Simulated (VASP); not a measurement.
# GaP: single point with LDA

System: GaP, a slab with vacuum.

```
Ga P
1.0
     3.83200    0.00000    0.00000
    -1.91600    3.31861    0.00000
     0.00000    0.00000   28.00000
Ga P
1 1
Direct
  0.33333 0.66667 0.51786
  0.66667 0.33333 0.48214
```

* Program: VASP 6.6.1
* Task: single point
* Functional: LDA
* Potentials or basis: VASP PAW LDA potentials, release 64 (Ga_d, P)
* Cutoff: 400 eV
* k mesh: 9 × 9 × 1
* Occupations: gaussian, width 0.02 eV
* Spin: no spin polarisation

```yaml
Largest_force: 2.469 eV/Å
Band_gap_on_the_k_mesh: 0.39 eV (least direct gap 0.93 eV)
```

Forces in eV/Å, atoms in the order of the input:
```
Ga   0.000  0.000 -2.469
P    0.000  0.000  2.469
```

Levels at points of the mesh, in eV from the valence-band top:
```
           k point  band 6  band 7  band 8  band 9  band 10  band 11  band 12  band 13
(0.00, 0.00, 0.00)  -11.06   -4.00    0.00    0.00     0.93     2.59     3.75     4.19
```

It took 75 s on 1 thread of Intel Xeon 8481C, on a shared host, peak memory 0.31 GiB.

Caveat: semilocal functionals underestimate gaps, and a narrow one can read as zero.
